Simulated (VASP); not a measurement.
# TePb (P1) in VASP: single point with PBE

Aim: the single point of TePb with PBE.

Everything below comes from runs of VASP 6.6.1. Logs are shortened: lines on timing, memory, paths and dates and some standing lists are left out, and cuts for length are marked.

### Step 1. The cell of the first run

The typed cell holds 2 atoms: a = 4.446 Å, b = 4.427 Å, c = 4.238 Å, α = 89.84°, β = 90.09°, γ = 120.34°.

### Step 2. Single point, PBE (atoms moved at random and the cell strained at random)

Contents of INCAR:

```
SYSTEM = TePb
ALGO     = Normal         ! electronic algorithm
EDIFF    = 1E-6           ! SCF threshold, eV
ENCUT    = 520            ! plane-wave cutoff, eV
GGA      = PE             ! functional
ISIF     = 2              ! what is computed and relaxed
ISMEAR   = 0              ! smearing method
LASPH    = .True.         ! aspherical terms in the spheres
LCHARG   = .False.        ! write CHGCAR
LREAL    = .False.        ! projectors in reciprocal space
LWAVE    = .False.        ! write WAVECAR
NBANDS   = 17             ! bands
NELM     = 80             ! most SCF steps
PREC     = Accurate       ! precision mode
SIGMA    = 0.05           ! smearing width, eV
```

Contents of KPOINTS:

```
k-points
0
Gamma
  10 10 8
  0 0 0
```

Contents of POSCAR:

```
TePb
1.0
    4.4455914802     -0.0075740979     -0.0035088786
   -2.2293551012      3.8242671927      0.0062194217
   -0.0032988139      0.0048470623      4.2374986154
Pb Te
1 1
Direct
    0.0162818133      0.0033340548      0.0024915893
    0.6503848534      0.3299992785      0.4975084107
```

Potentials or basis: VASP PAW PBE potentials, release 64 (Pb_d, Te).

Launch:

```
$ cat potpaw_PBE.64/Pb_d/POTCAR potpaw_PBE.64/Te/POTCAR > POTCAR
$ mpirun -np 1 vasp_std > vasp.out
```

OUTCAR:

```text
SYSTEM = TePb
   EDIFF = 1E-6
   ENCUT = 520
   GGA = PE
   ISIF = 2
   ISMEAR = 0
   LASPH = .True.
   LREAL = .False.
   NELM = 80
   PREC = Accurate

 ion  position               nearest neighbor table
   1  0.016  0.003  0.002-   2 3.21   2 3.24   2 3.32   2 3.35   2 3.40   2 3.42
   2  0.650  0.330  0.498-   1 3.21   1 3.24   1 3.32   1 3.35   1 3.40   1 3.42

  LATTYP: Found a triclinic cell.
 ALAT       =     4.4266333042
 B/A-ratio  =     0.9970299168
 C/A-ratio  =     0.9572743845
 COS(alpha) =     0.0012124120
 COS(beta)  =     0.0027852565
 COS(gamma) =     0.4942084660

  Lattice vectors:

 A1 = (   2.2293551012,  -3.8242671927,  -0.0062194217)
 A2 = (  -2.2162363790,  -3.8166930948,  -0.0027105431)
 A3 = (   0.0032988139,  -0.0048470623,  -4.2374986154)

Analysis of symmetry for initial positions (statically):
=====================================================================
 Subroutine PRICEL returns:
 Original cell was already a primitive cell.

 Routine SETGRP: Setting up the symmetry group for a
 triclinic supercell.

 Subroutine GETGRP returns: Found  1 space group operations
 (whereof  1 operations were pure point group operations)
 out of a pool of  2 trial point group operations.

The static configuration has the point symmetry C_1 .

Analysis of symmetry for dynamics (positions and initial velocities):
=====================================================================
 Subroutine PRICEL returns:
 Original cell was already a primitive cell.

 Routine SETGRP: Setting up the symmetry group for a
 triclinic supercell.

 Subroutine GETGRP returns: Found  1 space group operations
 (whereof  1 operations were pure point group operations)
 out of a pool of  2 trial point group operations.

The dynamic configuration has the point symmetry C_1 .

 Subroutine INISYM returns: Found  1 space group operations
 (whereof  1 operations are pure point group operations),
 and found     1 'primitive' translations

----------------------------------------------------------------------------------------

                                     Primitive cell

  volume of cell :      71.9706

  direct lattice vectors                    reciprocal lattice vectors
     4.445591480 -0.007574098 -0.003508879     0.225165598  0.131260159  0.000025145
    -2.229355101  3.824267193  0.006219422     0.000445713  0.261748320 -0.000299054
    -0.003298814  0.004847062  4.237498615     0.000185795 -0.000275480  0.235988737

  length of vectors
[... 81 lines left out ...]
   NELM   =     80;   NELMIN=  2; NELMDL= -5     # of ELM steps
   EDIFF  = 0.1E-05   stopping-criterion for ELM
   LREAL  =      F    real-space projection
   EDIFFG = 0.1E-04   stopping-criterion for IOM
   NSW    =      0    number of steps for IOM
   IBRION =     -1    ionic relax: 0-MD 1-quasi-New 2-CG
   NFREE  =      0    steps in history (QN), initial steepest desc. (CG)
   ISIF   =      2    stress and relaxation
   ISYM   =      2    0-nonsym 1-usesym 2-fastsym
   POTIM  = 0.5000    time-step for ionic-motion
   TEBEG  =    0.0;   TEEND  =   0.0 temperature during run
   PSTRESS=    0.0 pullay stress
   NELECT =      20.0000    total number of electrons
   NUPDOWN=      -1.0000    fix difference up-down
   EMIN   =  10.00;   EMAX   =-10.00  energy-range for DOS
   EFERMI =   0.00;   METHOD = LEGACY
   ISMEAR =     0;   SIGMA  =   0.05  broadening in eV -4-tet -1-fermi 0-gaus
   EFERMI_NEDOS =   21; number of points for ismear=-14 and -15
   IALGO  =     38    algorithm
   IMIX   =      4    mixing-type and parameters
     AMIX     =   0.40;   BMIX     =  1.00
     AMIX_MAG =   1.60;   BMIX_MAG =  1.00
  volume/ion in A,a.u.               =      35.99       242.84
  Fermi-wavevector in a.u.,A,eV,Ry     =   1.068316  2.018825 15.528325  1.141300
  Thomas-Fermi vector in A             =   2.203961
   LORBIT       =      0    0 simple, 1 ext, 2 COOP (PROOUT), +10 PAW based schemes
   GGA     = PE    functional components
   LHFCALC =     F    Hartree Fock is set to
   AEXX    =    0.0000 exact exchange contribution
   IVDW    =     0    specifies the selected vdW correction
   LEPSILON=     F    determine dielectric tensor
   LRPA    =     F    only Hartree local field effects (RPA)
 non-spin polarized calculation
 Gauss-broadening in eV      SIGMA  =   0.05
  energy-cutoff  :      520.00
  volume of cell :       71.97
 maximum number of plane-waves:      1960
 NGX is ok and might be reduce to    36

 number of electron      20.0000000 magnetization

 Free energy of the ion-electron system (eV)
  ---------------------------------------------------
  ext. energy  EPLUGINS =         0.00000000
  ---------------------------------------------------
  free energy    TOTEN  =        -7.27070165 eV

  energy without entropy =       -7.26995791  energy(sigma->0) =       -7.27032978

 E-fermi :   4.9932     XC(G=0):  -9.0009

 val. band max:        4.9904441611   @ k =   0.1000  -0.2000   0.2500
 cond. band min:       5.0019181576   @ k =   0.3000   0.5000   0.5000
 fundamental gap:      0.0114739966
 Fermi energy:         4.9931923213

 k-point     1 :       0.0000    0.0000    0.0000
  band No.  band energies     occupation
      1     -11.8657      2.00000
      2     -11.8576      2.00000
      3     -11.8268      2.00000
      4     -11.8096      2.00000
      5     -11.7954      2.00000
      6      -6.6794      2.00000
[... 457 lines left out ...]
      4     -11.8154      2.00000
      5     -11.7991      2.00000
      6      -6.1958      2.00000
[... 9 lines left out ...]
     16      13.9459      0.00000
     17      14.0736      0.00000

 [... further k-points ...]

------------------------ aborting loop because EDIFF is reached ----------------------------------------

  FORCE on cell =-STRESS in cart. coord.  units (eV):
  Direction    XX          YY          ZZ          XY          YZ          ZX
  --------------------------------------------------------------------------------------
  -------------------------------------------------------------------------------------
  Total        0.0841389      0.1136616     -0.2470632      0.0894308     -0.0007805      0.0356575
  in kB        1.8730637      2.5302855     -5.5000119      1.9908684     -0.0173755      0.7937908
  external PRESSURE =      -0.3655542 kB  Pullay stress =       0.0000000 kB

 VOLUME and BASIS-vectors are now :
 -----------------------------------------------------------------------------
  energy-cutoff  :      520.00
  volume of cell :       71.97
      direct lattice vectors                 reciprocal lattice vectors
     4.445591480 -0.007574098 -0.003508879     0.225165598  0.131260159  0.000025145
    -2.229355101  3.824267193  0.006219422     0.000445713  0.261748320 -0.000299054
    -0.003298814  0.004847062  4.237498615     0.000185795 -0.000275480  0.235988737

 POSITION                                       TOTAL-FORCE (eV/Angst)
 -----------------------------------------------------------------------------------
      0.06494      0.01264      0.01052        -0.236350     -0.044695      0.018048
      2.15402      1.25949      2.10796         0.236350      0.044695     -0.018048
 -----------------------------------------------------------------------------------
    total drift:                                0.000161      0.000302     -0.000069

  FREE ENERGIE OF THE ION-ELECTRON SYSTEM (eV)
  ---------------------------------------------------
  free  energy   TOTEN  =        -7.2707016522 eV

  energy  without entropy=       -7.2699579085  energy(sigma->0) =       -7.27032978
```

It took 3.5 min on 1 thread of Intel Xeon 6975P-C (Granite Rapids), shared host; peak memory 0.59 GiB.

Results:

```yaml
Free_energy: -7.2707 eV
Pressure: 0.0 GPa
Largest_force: 0.241 eV/Å
Band_gap_on_the_k_mesh: zero (bands 10 and 11 overlap by 0.53 eV)
```

Forces on the atoms (eV/Å):
```
Pb  -0.236 -0.045  0.018
Te   0.236  0.045 -0.018
```

Stress tensor (GPa, compression positive):
```
 0.19  0.20  0.08
 0.20  0.25  0.00
 0.08  0.00 -0.55
```

Levels at points of the mesh, in eV from the Fermi level:
| k point | band 7 | band 8 | band 9 | band 10 | band 11 | band 12 | band 13 | band 14 |
| --- | --- | --- | --- | --- | --- | --- | --- | --- |
| (0.00, 0.00, 0.00) | -6.18 | -1.85 | -1.12 | -0.73 | 2.49 | 3.13 | 4.31 | 5.67 |
| (0.50, 0.00, 0.00) | -8.37 | -1.99 | -1.39 | -0.43 | 1.73 | 2.31 | 4.40 | 4.71 |
| (0.00, 0.50, 0.00) | -8.10 | -2.09 | -1.72 | -0.57 | 1.89 | 2.62 | 4.14 | 5.06 |
| (0.50, 0.50, 0.00) | -7.94 | -2.09 | -1.85 | -0.69 | 1.96 | 2.82 | 4.31 | 4.98 |
| (0.00, 0.00, 0.50) | -8.74 | -0.21 | -0.10 | 0.10 | 1.28 | 2.50 | 2.68 | 7.00 |
| (0.50, 0.00, 0.50) | -7.65 | -3.76 | -3.71 | -0.63 | 1.43 | 2.88 | 2.94 | 8.48 |
| (0.00, 0.50, 0.50) | -7.70 | -3.56 | -3.51 | -0.71 | 1.33 | 2.56 | 2.63 | 8.68 |
| (0.50, 0.50, 0.50) | -7.76 | -3.45 | -3.37 | -0.69 | 1.38 | 2.43 | 2.52 | 8.72 |

Caveat: the cell differs from its parent crystal (atoms moved at random and the cell strained at random); semilocal functionals underestimate gaps, and a narrow one can read as zero; spin-orbit coupling is left out, which moves the levels of the heavy elements.
